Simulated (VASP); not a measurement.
A run of VASP 6.6.1:

The input INCAR:

```
SYSTEM = AlN
ALGO = Normal
DIPOL = 0.5 0.5 0.374
EDIFF = 1E-6
ENCUT = 520
GGA = PE
GGA_COMPAT = .False.
IDIPOL = 3
ISIF = 2
ISMEAR = 0
IVDW = 12
LASPH = .True.
LCHARG = .False.
LDIPOL = .True.
LREAL = .False.
LWAVE = .False.
NBANDS = 16
NELM = 120
NELMDL = -8
PREC = Accurate
SIGMA = 0.05
```

KPOINTS

```
k-points
0
Gamma
  9 9 1
  0 0 0
```

The input POSCAR:

```
AlN
1.0
    3.1210849907      0.0000000000      0.0000000000
   -1.5605424954      2.7029388893      0.0000000000
    0.0000000000      0.0000000000     17.5000000000
Al N
2 2
Direct
    0.3333333333      0.6666666667      0.2571428571
    0.3333333333      0.8333333333      0.4914285714
    0.6666666667      0.3333333333      0.2571428571
    0.6666666667      0.5000000000      0.4914285714
```

Potentials or basis: VASP PAW PBE potentials, release 64 (Al, N).

Command:

```console
$ cat potpaw_PBE.64/Al/POTCAR potpaw_PBE.64/N/POTCAR > POTCAR
$ mpirun -np 1 vasp_std > vasp.out
```

Hardware: 1 thread of Intel Xeon 8481C, on a shared host.

Question: How long does it take, and how much memory?

Answer: Run time: 91 s on 1 thread of Intel Xeon 8481C, with other jobs on the host, peak memory 0.29 GiB. Counts: scf iterations 23, k points 25.
